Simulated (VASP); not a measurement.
Here is a VASP 6.6.1 calculation.

The input POSCAR:

```
SrSiH6
1.0
    2.2948424587      1.3249279112      4.1484339052
   -2.2948424587      1.3249279112      4.1484339052
    0.0000000000     -2.6498558225      4.1484339051
Sr Si H
1 1 6
Direct
    0.5000000000      0.5000000000      0.5000000000
    0.0000000000      0.0000000000      0.0000000000
    0.6003855155      1.0897353304      0.0897203862
    1.0897353304      0.0897203862      0.6003855155
    0.9102796138      0.3996144845     -0.0897353304
   -0.0897353304      0.9102796138      0.3996144845
    0.3996144845     -0.0897353304      0.9102796138
    0.0897203862      0.6003855155      1.0897353304
```

Contents of INCAR.step1:

```
SYSTEM = SrSiH6
PREC = Accurate
ENCUT = 520
ISMEAR = -1
SIGMA = 0.03
LREAL = .False.
LASPH = .True.
NELM = 60
NBANDS = 20
GGA = PE
ALGO = Normal
EDIFF = 1E-4
LWAVE = .True.
LCHARG = .False.
```

INCAR.step2

```
SYSTEM = SrSiH6
PREC = Accurate
ENCUT = 520
EDIFF = 1E-6
ISMEAR = -1
SIGMA = 0.03
LREAL = .False.
LASPH = .True.
NELM = 60
ALGO = Normal
ISIF = 2
LWAVE = .False.
LCHARG = .False.
METAGGA = R2SCAN
LMIXTAU = .True.
LUSE_VDW = .True.
IVDW_NL = 2
BPARAM = 11.95
CPARAM = 0.0093
NBANDS = 20
ISTART = 1
```

Contents of KPOINTS:

```
regular mesh
0
Gamma
  8 8 8
  0 0 0
```

Potentials or basis: VASP PAW PBE potentials, release 64 (Sr_sv, Si, H).

Command:

```sh
$ cat potpaw_PBE.64/Sr_sv/POTCAR potpaw_PBE.64/Si/POTCAR potpaw_PBE.64/H/POTCAR > POTCAR
$ cp INCAR.step1 INCAR
$ mpirun -np 1 vasp_std > vasp.out
$ cp INCAR.step2 INCAR
$ mpirun -np 1 vasp_std > vasp.out
```

Q: Predict the largest force.

A: 0.015 eV/Å.

Q: Predict the band gap on the k mesh.

A: 1.75 eV (least direct gap 3.20 eV).

Q: What does it give for the pressure?

A: -0.1 GPa.

Forces on the atoms (eV/Å):
```
Sr   0.000  0.000  0.000
Si   0.000  0.000  0.000
H    0.008  0.005  0.011
H    0.000 -0.010  0.011
H    0.008 -0.005 -0.011
H    0.000  0.010 -0.011
H   -0.008 -0.005 -0.011
H   -0.008  0.005  0.011
```

Caveat: the PAW data sets were made with another functional, which shifts forces and pressure a little. A k mesh can miss the band edges.

The VASP run behind this (8 atoms in its input) needed 4.7 min of wall time on one MPI rank of Intel Xeon 6975P-C (Granite Rapids). The host was shared with other jobs, which can slow a run.
